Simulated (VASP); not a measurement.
# Ag8I7 (a cell with a defect) in VASP: notebook

Runs on Ag8I7 (a cell with a defect). Level: PBE+D3(BJ). Tasks: single point.

Program: VASP 6.6.1. These are calculated values, not measurements. Logs are shortened: lines on timing, memory, paths and dates and some standing lists are left out, and cuts for length are marked.

### Step 1. The cell of the first run

The cell holds a defect, 15 atoms: a = 8.785 Å, b = 8.785 Å, c = 8.803 Å, α = 119.93°, β = 119.93°, γ = 90.00°.

### Step 2. Single point, PBE+D3(BJ) (atoms taken out, then relaxed in part)

Contents of INCAR:

```
SYSTEM = Ag8I7
PREC     = Accurate       ! precision mode
ENCUT    = 400            ! plane-wave cutoff, eV
EDIFF    = 1E-6           ! SCF threshold, eV
ISMEAR   = 0              ! smearing method
SIGMA    = 0.05           ! smearing width, eV
LREAL    = .False.        ! projectors in reciprocal space
LASPH    = .True.         ! aspherical terms in the spheres
NELM     = 120            ! most SCF steps
ALGO     = Normal         ! electronic algorithm
ISIF     = 2              ! what is computed and relaxed
LWAVE    = .False.        ! write WAVECAR
LCHARG   = .False.        ! write CHGCAR
GGA      = PE             ! functional
IVDW     = 12             ! dispersion correction
NBANDS   = 82             ! bands
NELECT   = 136.0        
GGA_COMPAT= .False.
```

Contents of KPOINTS:

```
regular mesh
0
Gamma
  4 4 4
  0 0 0
```

Contents of POSCAR:

```
Ag8I7
1.0
    0.0000000000      8.7852722096      0.0000000000
   -8.7852722096      0.0000000000      0.0000000000
    4.3926361048     -4.3926361048      6.2376515721
Ag I
8 7
Direct
   -0.0315521148      0.5395101026     -0.0631042296
    0.5188534819      0.5363226816      0.0377069639
   -0.0315521148     -0.1026143322     -0.0631042296
    0.5188534819      0.0013842823      0.0377069639
    0.2895101026      0.2184478852     -0.0631042296
    0.6473856678      0.2184478852     -0.0631042296
    0.2863226816      0.7688534819      0.0377069639
    0.7513842823      0.7688534819      0.0377069639
    0.1139397012      0.8401912062      0.7041309075
    0.5901912062      0.3639397012      0.7041309075
    0.1139397012      0.3639397012      0.7041309075
    0.5901912062      0.8401912062      0.7041309075
    0.6578781226      0.4078781226      0.3157562451
    0.1578781226      0.9078781226      0.3157562451
    0.6766867132      0.9266867132      0.3533734265
```

Potentials or basis: VASP PAW PBE potentials, release 64 (Ag, I).

Started as:

```bash
cat potpaw_PBE.64/Ag/POTCAR potpaw_PBE.64/I/POTCAR > POTCAR
mpirun -np 1 vasp_std > vasp.out
```

OUTCAR:

```text
SYSTEM = Ag8I7
   PREC = Accurate
   ENCUT = 400
   EDIFF = 1E-6
   ISMEAR = 0
   LREAL = .False.
   LASPH = .True.
   NELM = 120
   ISIF = 2
   GGA = PE
   IVDW = 12
   NELECT = 136.0
 IVDW          = 12

 ion  position               nearest neighbor table
   1  0.968  0.540  0.937-  11 2.77  10 2.77  14 2.84   8 2.90   7 2.90   3 3.14
   2  0.519  0.536  0.038-  15 2.84   7 2.89   8 2.89   5 2.90   6 2.90  13 2.92  10 2.95  11 2.95

   3  0.968  0.897  0.937-   9 2.77  12 2.77  14 2.84   8 2.90   7 2.90   1 3.14
   4  0.519  0.001  0.038-  15 2.84   7 2.89   8 2.89   5 2.90   6 2.90  13 2.92  12 2.95   9 2.95
[... 7 lines left out ...]
   9  0.114  0.840  0.704-   3 2.77   5 2.77   4 2.95   7 2.95
  10  0.590  0.364  0.704-   6 2.77   1 2.77   8 2.95   2 2.95
  11  0.114  0.364  0.704-   1 2.77   5 2.77   2 2.95   7 2.95
  12  0.590  0.840  0.704-   3 2.77   6 2.77   4 2.95   8 2.95
  13  0.658  0.408  0.316-   6 2.84   5 2.84   2 2.92   4 2.92
  14  0.158  0.908  0.316-   3 2.84   1 2.84   7 2.92   8 2.92
  15  0.677  0.927  0.353-   2 2.84   7 2.84   4 2.84   8 2.84

  LATTYP: Found a body centered tetragonal cell.
 ALAT       =     8.7852722096
 C/A-ratio  =     1.4200246556

  Lattice vectors:

 A1 = (   4.3926361048,   4.3926361048,  -6.2376515721)
 A2 = (  -4.3926361048,  -4.3926361048,  -6.2376515721)
 A3 = (  -4.3926361048,   4.3926361048,   6.2376515721)

Analysis of symmetry for initial positions (statically):
=====================================================================
 Subroutine PRICEL returns:
 Original cell was already a primitive cell.

 Routine SETGRP: Setting up the symmetry group for a
 body centered tetragonal supercell.

 Subroutine GETGRP returns: Found  8 space group operations
 (whereof  2 operations were pure point group operations)
 out of a pool of 16 trial point group operations.

The static configuration has the point symmetry C_1h.
 The point group associated with its full space group is C_4v.

Analysis of symmetry for dynamics (positions and initial velocities):
=====================================================================
 Subroutine PRICEL returns:
 Original cell was already a primitive cell.

 Routine SETGRP: Setting up the symmetry group for a
 body centered tetragonal supercell.

 Subroutine GETGRP returns: Found  8 space group operations
 (whereof  2 operations were pure point group operations)
 out of a pool of 16 trial point group operations.

The dynamic configuration has the point symmetry C_1h.
 The point group associated with its full space group is C_4v.

 Subroutine INISYM returns: Found  8 space group operations
 (whereof  2 operations are pure point group operations),
 and found     1 'primitive' translations

----------------------------------------------------------------------------------------

                                     Primitive cell

  volume of cell :     481.4282

  direct lattice vectors                    reciprocal lattice vectors
     0.000000000  8.785272210  0.000000000     0.000000000  0.113826866  0.080158373
    -8.785272210  0.000000000  0.000000000    -0.113826866  0.000000000  0.080158373
     4.392636105 -4.392636105  6.237651572     0.000000000  0.000000000  0.160316746

  length of vectors
     8.785272210  8.785272210  8.803340334     0.139218965  0.139218965  0.160316746

  position of ions in fractional coordinates (direct lattice)
     0.968447885  0.539510103  0.936895770
     0.518853482  0.536322682  0.037706964
     0.968447885  0.897385668  0.936895770
     0.518853482  0.001384282  0.037706964
     0.289510103  0.218447885  0.936895770
     0.647385668  0.218447885  0.936895770
     0.286322682  0.768853482  0.037706964
     0.751384282  0.768853482  0.037706964
     0.113939701  0.840191206  0.704130908
     0.590191206  0.363939701  0.704130908
     0.113939701  0.363939701  0.704130908
     0.590191206  0.840191206  0.704130908
     0.657878123  0.407878123  0.315756245
     0.157878123  0.907878123  0.315756245
     0.676686713  0.926686713  0.353373426

  ion indices of the primitive-cell ions
   primitive index   ion index
                 1           1
                 2           2
                 3           3
                 4           4
                 5           5
[... 29 lines left out ...]
  Shift w.r.t. Gamma in fractional coordinates (k-lattice)
     0.000000000  0.000000000  0.000000000

 Subroutine IBZKPT returns following result:
 ===========================================

 Found     13 irreducible k-points:

 Following reciprocal coordinates:
            Coordinates               Weight
  0.000000  0.000000  0.000000      1.000000
  0.250000  0.000000  0.000000      8.000000
  0.500000  0.000000  0.000000      4.000000
  0.250000  0.250000  0.000000      8.000000
  0.500000  0.250000  0.000000     16.000000
 -0.250000  0.250000  0.000000      4.000000
  0.500000  0.500000  0.000000      2.000000
  0.000000  0.000000  0.250000      2.000000
  0.250000  0.000000  0.250000      8.000000
  0.500000  0.000000  0.250000      4.000000
  0.250000  0.250000  0.250000      4.000000
  0.500000  0.500000  0.250000      2.000000
  0.000000  0.000000  0.500000      1.000000
   k-points           NKPTS =     13   k-points in BZ     NKDIM =     13   number of bands    NBANDS=     82
   number of dos      NEDOS =    301   number of ions     NIONS =     15
   total plane-waves  NPLWV = 216000
   dimension x,y,z NGX =    60 NGY =   60 NGZ =   60
   dimension x,y,z NGXF=   120 NGYF=  120 NGZF=  120
   ions per type =               8   7
   NGX,Y,Z   is equivalent  to a cutoff of  11.35, 11.35, 11.33 a.u.
   NGXF,Y,Z  is equivalent  to a cutoff of  22.71, 22.71, 22.66 a.u.
 SYSTEM =  Ag8I7
   PREC   = accura    normal or accurate (medium, high low for compatibility)
   ISTART =      0    job   : 0-new  1-cont  2-samecut
   ICHARG =      2    charge: 1-file 2-atom 10-const
   ISPIN  =      1    spin polarized calculation?
   LNONCOLLINEAR =      F non collinear calculations
   LSORBIT =      F    spin-orbit coupling
   LASPH  =      T    aspherical Exc in radial PAW
   ENCUT  =  400.0 eV  29.40 Ry    5.42 a.u.  14.33 14.33 14.36*2*pi/ulx,y,z
   NELM   =    120;   NELMIN=  2; NELMDL= -5     # of ELM steps
   EDIFF  = 0.1E-05   stopping-criterion for ELM
   LREAL  =      F    real-space projection
   EDIFFG = 0.1E-04   stopping-criterion for IOM
   NSW    =      0    number of steps for IOM
   IBRION =     -1    ionic relax: 0-MD 1-quasi-New 2-CG
   NFREE  =      0    steps in history (QN), initial steepest desc. (CG)
   ISIF   =      2    stress and relaxation
   ISYM   =      2    0-nonsym 1-usesym 2-fastsym
   POTIM  = 0.5000    time-step for ionic-motion
   TEBEG  =    0.0;   TEEND  =   0.0 temperature during run
   PSTRESS=    0.0 pullay stress
   NELECT =     136.0000    total number of electrons
   NUPDOWN=      -1.0000    fix difference up-down
   EMIN   =  10.00;   EMAX   =-10.00  energy-range for DOS
   EFERMI =   0.00;   METHOD = LEGACY
   ISMEAR =     0;   SIGMA  =   0.05  broadening in eV -4-tet -1-fermi 0-gaus
   EFERMI_NEDOS =   21; number of points for ismear=-14 and -15
   IALGO  =     38    algorithm
   IMIX   =      4    mixing-type and parameters
     AMIX     =   0.40;   BMIX     =  1.00
     AMIX_MAG =   1.60;   BMIX_MAG =  1.00
  volume/ion in A,a.u.               =      32.10       216.59
  Fermi-wavevector in a.u.,A,eV,Ry     =   1.074181  2.029907 15.699271  1.153864
  Thomas-Fermi vector in A             =   2.210001
   LORBIT       =      0    0 simple, 1 ext, 2 COOP (PROOUT), +10 PAW based schemes
   GGA     = PE    functional components
   LHFCALC =     F    Hartree Fock is set to
   AEXX    =    0.0000 exact exchange contribution
   IVDW    =    12    specifies the selected vdW correction
   LEPSILON=     F    determine dielectric tensor
   LRPA    =     F    only Hartree local field effects (RPA)
 non-spin polarized calculation
 Gauss-broadening in eV      SIGMA  =   0.05
  energy-cutoff  :      400.00
  volume of cell :      481.43
 maximum number of plane-waves:      8772
 NGX is ok and might be reduce to    60

 number of electron     136.0000013 magnetization

 Free energy of the ion-electron system (eV)
  ---------------------------------------------------
  ext. energy  EPLUGINS =         0.00000000
  ---------------------------------------------------
  free energy    TOTEN  =       -38.68022681 eV

  energy without entropy =      -38.68022681  energy(sigma->0) =      -38.68022681

 E-fermi :   3.7580     XC(G=0):  -8.6120

 val. band max:        3.5284690090   @ k =   0.0000   0.0000   0.0000
 cond. band min:       4.6282977082   @ k =   0.0000   0.0000   0.0000
 fundamental gap:      1.0998286992
 Fermi energy:         3.7580169877

 k-point     1 :       0.0000    0.0000    0.0000
  band No.  band energies     occupation
      1      -9.3842      2.00000
      2      -8.9414      2.00000
      3      -8.9414      2.00000
      4      -8.9037      2.00000
      5      -8.9009      2.00000
      6      -8.7899      2.00000
[... 1068 lines left out ...]
     79       8.2883      0.00000
     80       8.6424      0.00000
 [bands above 80 left out]

------------------------ aborting loop because EDIFF is reached ----------------------------------------

 Edisp (eV)   -5.23870

 E8    (eV) :    -2.3095

  FORCE on cell =-STRESS in cart. coord.  units (eV):
  Direction    XX          YY          ZZ          XY          YZ          ZX
  --------------------------------------------------------------------------------------
  -------------------------------------------------------------------------------------
  Total      -6.12311    -6.12311    -9.01959     0.00000     0.00000     0.00000
  in kB     -20.37750   -20.37750   -30.01689     0.00000     0.00000     0.00000
  external pressure =      -23.59 kB  Pullay stress =        0.00 kB

 VOLUME and BASIS-vectors are now :
 -----------------------------------------------------------------------------
  energy-cutoff  :      400.00
  volume of cell :      481.43
      direct lattice vectors                 reciprocal lattice vectors
     0.000000000  8.785272210  0.000000000     0.000000000  0.113826866  0.080158373
    -8.785272210  0.000000000  0.000000000    -0.113826866  0.000000000  0.080158373
     4.392636105 -4.392636105  6.237651572     0.000000000  0.000000000  0.160316746

 POSITION                                       TOTAL-FORCE (eV/Angst)
 -----------------------------------------------------------------------------------
     -0.62430      4.39264      5.84403        -0.005026      0.000000      0.001679
     -4.54611      4.39264      0.23520         0.005065     -0.000000     -0.003664
     -3.76834      4.39264      5.84403         0.005026      0.000000      0.001679
      0.15347      4.39264      0.23520        -0.005065     -0.000000     -0.003664
      2.19632     -1.57202      5.84403        -0.000000      0.005026      0.001679
      2.19632      1.57202      5.84403        -0.000000     -0.005026      0.001679
     -6.58895      2.34979      0.23520         0.000000     -0.005065     -0.003664
     -6.58895      6.43548      0.23520         0.000000      0.005065     -0.003664
     -4.28832     -2.09200      4.39212         0.000090      0.000090      0.008982
     -0.10432      2.09200      4.39212        -0.000090     -0.000090      0.008982
     -0.10432     -2.09200      4.39212        -0.000090      0.000090      0.008982
     -4.28832      2.09200      4.39212         0.000090     -0.000090      0.008982
     -2.19632      4.39264      1.96958        -0.000000      0.000000     -0.014269
     -6.58895      0.00000      1.96958        -0.000000      0.000000     -0.014269
     -6.58895      4.39264      2.20422        -0.000000      0.000000      0.000549
 -----------------------------------------------------------------------------------
    total drift:                               -0.000000      0.000000      0.001801

  FREE ENERGIE OF THE ION-ELECTRON SYSTEM (eV)
  ---------------------------------------------------
  free  energy   TOTEN  =       -43.9189222598 eV

  energy  without entropy=      -43.9189222598  energy(sigma->0) =      -43.91892226
```

It took 3.8 min on 1 thread of Intel Xeon 6975P-C (Granite Rapids), shared host; peak memory 0.59 GiB.

What came out:

* Free energy: -43.9189 eV
* Largest force: 0.014 eV/Å
* Dispersion energy per atom: -0.349 eV

Forces in eV/Å, atoms in the order of the input:
```
Ag  -0.005  0.000  0.002
Ag   0.005  0.000 -0.004
Ag   0.005  0.000  0.002
Ag  -0.005  0.000 -0.004
Ag   0.000  0.005  0.002
Ag   0.000 -0.005  0.002
Ag   0.000 -0.005 -0.004
Ag   0.000  0.005 -0.004
I    0.000  0.000  0.009
I    0.000  0.000  0.009
I    0.000  0.000  0.009
I    0.000  0.000  0.009
I    0.000  0.000 -0.014
I    0.000  0.000 -0.014
I    0.000  0.000  0.001
```

Levels at points of the mesh, in eV from the Fermi level:
```
           k point  band 66  band 67  band 68  band 69  band 70  band 71
(0.00, 0.00, 0.00)    -0.77    -0.23    -0.23     0.87     2.02     2.16
(0.50, 0.00, 0.00)    -0.82    -0.68    -0.43     1.85     2.17     2.65
(0.50, 0.50, 0.00)    -0.99    -0.73    -0.48     2.23     2.53     2.59
(0.00, 0.00, 0.50)    -0.85    -0.84    -0.81     2.63     2.66     3.01
```

Caveat: the cell carries a net charge on a neutralising background, which shifts energy and pressure; the cell differs from its parent crystal (atoms taken out, then relaxed in part); the cell is charged against a uniform background, so pressure and absolute levels hang on convention; spin-orbit coupling is left out, which moves the levels of the heavy elements.

### Step 3. Single point, PBE+D3(BJ)

Contents of INCAR:

```
  PREC = Accurate
  ENCUT = 400
  EDIFF = 1E-6
  ISMEAR = 0
  SIGMA = 0.05
  LREAL = False
  LASPH = True
  NELM = 120
  ALGO = Normal
  ISIF = 2
  LWAVE = False
  LCHARG = True
  GGA = PE
  IVDW = 12
  LELF = True
  LVHAR = True
  NBANDS = 82
  NELECT = 136.0
  GGA_COMPAT = False
```

Contents of KPOINTS:

```
regular mesh
0
Gamma
  4 4 4
```

Contents of POSCAR:

```
Ag8I7
1.0
    0.0000000000      8.7852722096      0.0000000000
   -8.7852722096      0.0000000000      0.0000000000
    4.3926361048     -4.3926361048      6.2376515721
Ag I
8 7
Direct
   -0.0013839196      0.4811470594     -0.0377058573
    0.4636780503      0.4811470594     -0.0377058573
    0.1026134562      0.0315514577      0.0631029155
    0.4604894474      0.0315514577      0.0631029155
    0.2311470654      0.2486160745     -0.0377058573
    0.7815514399      0.3526134502      0.0631029155
    0.2311470654      0.7136780444     -0.0377058573
    0.7815514399      0.7104894414      0.0631029155
    0.0921217124      0.8421216945      0.6842434129
    0.5921217005      0.3421217064      0.6842434129
    0.0733139129      0.3233139070      0.6466278139
    0.1598083372      0.4098083313      0.2958692031
    0.6360609678      0.4098083313      0.2958692031
    0.1598083372      0.8860609618      0.2958692031
    0.6360609678      0.8860609618      0.2958692031
```

Potentials or basis: VASP PAW PBE potentials, release 64 (Ag, I).

Started as:

```bash
cat potpaw_PBE.64/Ag/POTCAR potpaw_PBE.64/I/POTCAR > POTCAR
mpirun -np 1 vasp_std > vasp.out
```

Run time: 4.1 min. Hardware: 1 thread of Intel Xeon 6975P-C (Granite Rapids), shared host; peak memory 0.59 GiB.

It converged, with:

```
Free energy                : -43.9189 eV
Largest force              : 0.014 eV/Å
Dispersion energy per atom : -0.349 eV
```

Forces on the atoms (eV/Å):
```
Ag   0.000 -0.005  0.004
Ag   0.000  0.005  0.004
Ag   0.000  0.005 -0.002
Ag   0.000 -0.005 -0.002
Ag   0.005  0.000  0.004
Ag  -0.005  0.000 -0.002
Ag  -0.005  0.000  0.004
Ag   0.005  0.000 -0.002
I    0.000  0.000  0.014
I    0.000  0.000  0.014
I    0.000  0.000 -0.001
I    0.000  0.000 -0.009
I    0.000  0.000 -0.009
I    0.000  0.000 -0.009
I    0.000  0.000 -0.009
```

Levels at points of the mesh, in eV from the Fermi level:
```tsv
k point	band 65	band 66	band 67	band 68	band 69	band 70	band 71	band 72
(0.00, 0.00, 0.00)	-0.78	-0.77	-0.23	-0.23	0.87	2.02	2.16	2.17
(0.50, 0.00, 0.00)	-1.02	-0.82	-0.68	-0.43	1.85	2.17	2.65	2.67
(0.50, 0.50, 0.00)	-1.14	-0.99	-0.73	-0.48	2.23	2.53	2.59	2.62
(0.00, 0.00, 0.50)	-0.85	-0.85	-0.84	-0.81	2.63	2.66	3.01	3.22
```

Caveat: the cell carries a net charge on a neutralising background, which shifts energy and pressure; the cell is charged against a uniform background, so pressure and absolute levels hang on convention; spin-orbit coupling is left out, which moves the levels of the heavy elements.
